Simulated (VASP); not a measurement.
**Pb: single point with BLYP**

Pb:

```
CELL_PARAMETERS angstrom
6.11941 0.00000 0.00000
-3.05970 5.29956 0.00000
0.00000 0.00000 3.64043
ATOMIC_POSITIONS crystal
Pb 0.00000 0.00000 0.00000
Pb 0.33333 0.66667 0.50000
Pb 0.66667 0.33333 0.50000
```

This isn't the form of Pb at room conditions, which is fcc.

```yaml
Program: VASP 6.6.1
Task: single point
Functional: BLYP
Potentials_or_basis: VASP PAW PBE potentials, release 64 (Pb_d)
Cutoff: 520 eV
k_mesh: 7 × 7 × 10
Occupations: fermi-dirac, width 0.1 eV
Spin: no spin polarisation
Dipole_correction: no
Further_INCAR_settings: ALGO = Normal; EDIFF = 1e-06; NBANDS = 28
```

| Item | Value |
| --- | --- |
| Pressure | -2.6 GPa |
| Band gap on the k mesh | zero (bands 21 and 22 overlap by 2.61 eV) |

Stress tensor (GPa, compression positive):
```
-2.47  0.00  0.00
 0.00 -2.47  0.00
 0.00  0.00 -3.00
```

Levels at points of the mesh, in eV from the Fermi level:
| k point | band 18 | band 19 | band 20 | band 21 | band 22 | band 23 | band 24 | band 25 |
| --- | --- | --- | --- | --- | --- | --- | --- | --- |
| (0.00, 0.00, 0.00) | -7.39 | -1.42 | -1.42 | -1.32 | -1.32 | 2.69 | 5.38 | 5.38 |
| (0.00, 0.00, 0.50) | -6.19 | -1.85 | -1.12 | -0.16 | -0.07 | -0.07 | 0.99 | 0.99 |

It took 60 s on 1 thread of Intel(R) Xeon(R) 6975P-C (Granite Rapids), on a shared host, peak memory 0.3 GiB.

Caveat: the PAW data sets were made with another functional, which shifts forces and pressure a little; spin-orbit coupling is left out, which moves the levels of the heavy elements.
